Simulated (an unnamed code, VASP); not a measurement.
Two plane-wave programs on Te2Mo

File INCAR:

```
PREC = Accurate
ENCUT = 520
EDIFF = 1E-6
ISMEAR = 0
SIGMA = 0.05
LREAL = False
LASPH = True
NELM = 60
ALGO = Normal
ISIF = 2
LWAVE = False
LCHARG = False
LDIPOL = True
IDIPOL = 3
DIPOL = 0.5 0.5 0.402
GGA = PE
IVDW = 12
NBANDS = 35
```

KPOINTS

```
Automatic mesh
0
Gamma
  9 9 1
```

The input POSCAR:

```
Te2Mo
1.0
    3.5038817003      0.0000000000      0.0000000000
   -1.7519408501      3.0344505643      0.0000000000
    0.0000000000      0.0000000000     24.7677199090
Te Mo
4 2
Direct
    0.3333333333      0.6666666667      0.1816881011
    0.3333333333      0.6666666667      0.3284056823
    0.3333333333      1.1666666667      0.4749674172
    0.3333333333      1.1666666667      0.6216849983
    0.6666666667      0.3333333333      0.2550468917
    0.0000000000      1.5000000000      0.5483262077
```

Input for the unnamed code:

```yaml
crystal:
  lattice:
    - [3.5038817003, 0.0, 0.0]
    - [-1.7519408501, 3.0344505643, 0.0]
    - [0.0, 0.0, 24.767719909]
  atoms:
    - { symbol: Te, position: [0.3333333333, 0.6666666667, 0.1816881011] }
    - { symbol: Mo, position: [0.6666666667, 0.3333333333, 0.2550468917] }
    - { symbol: Te, position: [0.3333333333, 0.6666666667, 0.3284056823] }
    - { symbol: Te, position: [0.3333333333, 1.1666666667, 0.4749674172] }
    - { symbol: Mo, position: [0.0, 1.5, 0.5483262077] }
    - { symbol: Te, position: [0.3333333333, 1.1666666667, 0.6216849983] }
basis:
  ecutwfc: 420
kpoints:
  mp_grid: { grid: [9, 9, 1] }
hamiltonian:
  xc: pbe
  pseudopotentials: { kind: paw, paw: { folder: soft_1 } }
  dispersion: d3bj
scf:
  occupations: { method: gaussian, width: 0.05 }
output:
  forces: true
  eigenvalues: true
efield:
  axis: 3
  dipole_correction: true
  ramp_width: 0.04
```

Alike in both runs: task single point; functional PBE; dispersion D3(BJ); k mesh 9 × 9 × 1; occupations gaussian, width 0.05 eV; no spin polarisation.

|  | VASP | unnamed code |
| --- | --- | --- |
| version | VASP 6.6.1 | unnamed code |
| potentials or method | VASP PAW PBE potentials, release 64 (Te, Mo_sv) | scalar-relativistic, plane waves, PAW |
| plane-wave cutoff (eV) | 520 | 420 |
| valence electrons in the cell | 52 | 92 |

```tsv
	VASP	unnamed code	unnamed code less VASP
gap on the k mesh at the Fermi level (eV)	1.10	1.10	-0.004
least direct gap on the mesh (eV)	1.15	1.15	0.000
rms of the force components (eV/Å)	0.024	0.020	-0.0038
```

VASP's potentials hold 52 valence electrons a cell and the unnamed code's 92, so a difference there can come from the potentials and not from the codes.

Spin-orbit coupling is off throughout.

Time and hardware:

|  | unnamed code | VASP |
| --- | --- | --- |
| wall time | 22 s | not given |
| run on | 1 thread | 1 core |
| processor | Intel Xeon 6975P-C (Granite Rapids) | Intel Xeon 8259CL |
| launch command | `dft run input.yaml --threads 1 --pin off --max-ram 3072MiB --backend cpu --events-out ev --progress --plain --runs-dir out` | `mpirun -np 1 vasp_std > vasp.out` |

Each run was timed once on a host shared with other jobs, which can slow it. A time includes anything else that the run computed. The unnamed code was a development build. These times show the scale of the cost.
